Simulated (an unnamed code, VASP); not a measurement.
One calculation of Ta2N, two programs

INCAR

```
SYSTEM = Ta2N
PREC = Accurate
ENCUT = 520
EDIFF = 1E-7
ISMEAR = 0
SIGMA = 0.15
LREAL = .FALSE.
LASPH = .TRUE.
NELM = 100
ALGO = Normal
ISIF = 2
LWAVE = .FALSE.
LCHARG = .FALSE.
GGA = PE
NBANDS = 50
```

Contents of KPOINTS:

```
Automatic mesh
0
G
  9 9 8
  0 0 0
```

Contents of POSCAR:

```
Ta2N
1.0
    5.3869773103      0.0000000000      0.0000000000
   -2.6934886551      4.6652592004      0.0000000000
    0.0000000000      0.0000000000      4.8224220882
Ta N
6 3
Direct
    0.7023560318      0.7023560318      0.7528547364
    0.0000000000      0.2976439682      0.7528547364
    0.2976439682      0.0000000000      0.7528547364
    0.2976439682      0.2976439682      0.2471452636
    0.0000000000      0.7023560318      0.2471452636
    0.7023560318      0.0000000000      0.2471452636
    0.6666666667      0.3333333333      0.5000000000
    0.3333333333      0.6666666667      0.5000000000
    0.0000000000      0.0000000000      0.0000000000
```

Input for the unnamed code:

```yaml
crystal:
  lattice:
    - [5.3869773103, 0.0, 0.0]
    - [-2.6934886551, 4.6652592004, 0.0]
    - [0.0, 0.0, 4.8224220882]
  atoms:
    - { symbol: Ta, position: [0.7023560318, 0.7023560318, 0.7528547364] }
    - { symbol: Ta, position: [0.0, 0.2976439682, 0.7528547364] }
    - { symbol: Ta, position: [0.2976439682, 0.0, 0.7528547364] }
    - { symbol: Ta, position: [0.2976439682, 0.2976439682, 0.2471452636] }
    - { symbol: Ta, position: [0.0, 0.7023560318, 0.2471452636] }
    - { symbol: Ta, position: [0.7023560318, 0.0, 0.2471452636] }
    - { symbol: "N", position: [0.6666666667, 0.3333333333, 0.5] }
    - { symbol: "N", position: [0.3333333333, 0.6666666667, 0.5] }
    - { symbol: "N", position: [0.0, 0.0, 0.0] }
basis:
  ecutwfc: 520.0
kpoints:
  mp_grid: { grid: [9, 9, 8] }
hamiltonian:
  xc: pbe
  pseudopotentials: { kind: paw, paw: { folder: soft_1 } }
scf:
  occupations: { method: gaussian, width: 0.15 }
output:
  forces: true
  stress: true
  eigenvalues: true
```

Alike in both runs: task single point; functional PBE; k mesh 9 × 9 × 8; occupations gaussian, width 0.15 eV; no spin polarisation.

|  | VASP | unnamed code |
| --- | --- | --- |
| version | VASP 6.6.1 | unnamed code |
| potentials or method | VASP PAW PBE potentials, release 64 (Ta_pv, N) | scalar-relativistic, plane waves, PAW |
| plane-wave cutoff (eV) | 520 | 520 |
| valence electrons in the cell | 81 | 93 |

The unnamed code gave:

```
gap on the k mesh at the Fermi level (eV)                     : none
pressure (GPa)                                                : 13.1
traceless stress, the component that is largest in VASP (GPa) : 4.47
rms of the force components (eV/Å)                            : 2.809
```

**Question.** What did VASP give for the same quantities?

**Answer.** gap on the k mesh at the Fermi level (eV): none; pressure (GPa): 13.7; traceless stress, the component that is largest in VASP (GPa): 4.42; rms of the force components (eV/Å): 2.821.

Atom by atom the forces differ by 0.012 eV/Å (rms over components). A gap of «none» marks a metal or a gap that the smearing closes. VASP's potentials hold 81 valence electrons a cell and the unnamed code's 93, so a difference there can come from the potentials and not from the codes.

Neither program's run includes spin-orbit coupling.

Cost of the runs:

|  | unnamed code | VASP |
| --- | --- | --- |
| wall time | 7.7 s | not given |
| run on | 4 threads | 1 core |
| processor | AMD EPYC 7B13 (Zen 3) | AMD EPYC 7R13 |
| launch command | `dft run input.yaml --threads 4 --pin off --max-ram 8192MiB --backend cpu --events-out ev --progress --plain --runs-dir out` | `mpirun -np 1 vasp_std > vasp.out` |

Each time is that of a single run on a host shared with other jobs, which can slow it. A time includes anything else that the run computed. The unnamed code was a development build.
